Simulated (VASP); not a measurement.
Here is a VASP 6.6.1 calculation.

Contents of INCAR:

```
SYSTEM = BP
PREC = Accurate
ENCUT = 420
EDIFF = 1E-6
ISMEAR = 0
SIGMA = 0.05
LREAL = .False.
LASPH = .True.
NELM = 120
ALGO = Normal
ISIF = 2
LWAVE = .False.
LCHARG = .False.
LDIPOL = .True.
IDIPOL = 3
DIPOL = 0.5 0.5 0.394
GGA = PE
IVDW = 12
NBANDS = 16
GGA_COMPAT = .False.
NELMDL = -8
```

File KPOINTS:

```
Automatic mesh
0
Gamma
  9 9 1
  0 0 0
```

POSCAR

```
BP
1.0
    3.2059829824      0.0000000000      0.0000000000
   -1.6029914912      2.7764627069      0.0000000000
    0.0000000000      0.0000000000     17.5000000000
B P
2 2
Direct
    0.3333333333      0.6666666667      0.2571428571
    0.7777777778      0.2222222222      0.5302857143
    0.6666666667      0.3333333333      0.2571428571
    0.4444444444      0.5555555556      0.5302857143
```

Potentials or basis: VASP PAW PBE potentials, release 64 (B, P).

Run with:

```bash
$ cat potpaw_PBE.64/B/POTCAR potpaw_PBE.64/P/POTCAR > POTCAR
$ mpirun -np 1 vasp_std > vasp.out
```

Task: Predict the band gap on the k mesh.

Result: 0.84 eV.

Task: Predict the dispersion energy per atom.

Result: -0.148 eV.

Task: What does it give for the largest force?

Result: 0.042 eV/Å.

Forces on the atoms (eV/Å):
```
B   -0.001  0.001  0.017
B    0.001 -0.001 -0.017
P    0.001 -0.001  0.042
P   -0.001  0.001 -0.042
```

Caveat: the cell differs from its parent crystal (layers slid over each other).

Cost: the PBE+D3(BJ) single point behind this (4 atoms in its input) took 67 s (wall time) on one MPI rank of Intel Xeon (Emerald Rapids). The host was shared, so the time is rough.
